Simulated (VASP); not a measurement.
PtSe2, 3 atoms in the cell. The cell holds a slab with vacuum, 3 atoms: a = 3.555 Å, b = 3.555 Å, c = 32.000 Å, α = 90.00°, β = 90.00°, γ = 120.00°. 

```yaml
Program: VASP 6.6.1
Task: single point
Functional: PBE
Dispersion: D3(BJ)
Potentials_or_basis: VASP PAW PBE potentials, release 64 (Pt, Se)
Cutoff: 400 eV
k_mesh: 9 × 9 × 1
Occupations: gaussian, width 0.1 eV
Spin: no spin polarisation
Dipole_correction: yes
Further_INCAR_settings: ALGO = Normal; EDIFF = 1e-06; NBANDS = 18; NELMDL = -8
```

Potentials or basis: VASP PAW PBE potentials, release 64 (Pt, Se).

Launch:

```console
$ cat potpaw_PBE.64/Pt/POTCAR potpaw_PBE.64/Se/POTCAR > POTCAR
$ mpirun -np 1 vasp_std > vasp.out
```

Hardware: 1 thread of Intel Xeon 8259CL (shared host).

Problem. How long does it take, and how much memory?

Solution. Wall time 120 s on 1 thread of Intel Xeon 8259CL, on a shared host, peak memory 0.37 GiB. Counts: scf iterations 24, k points 12.
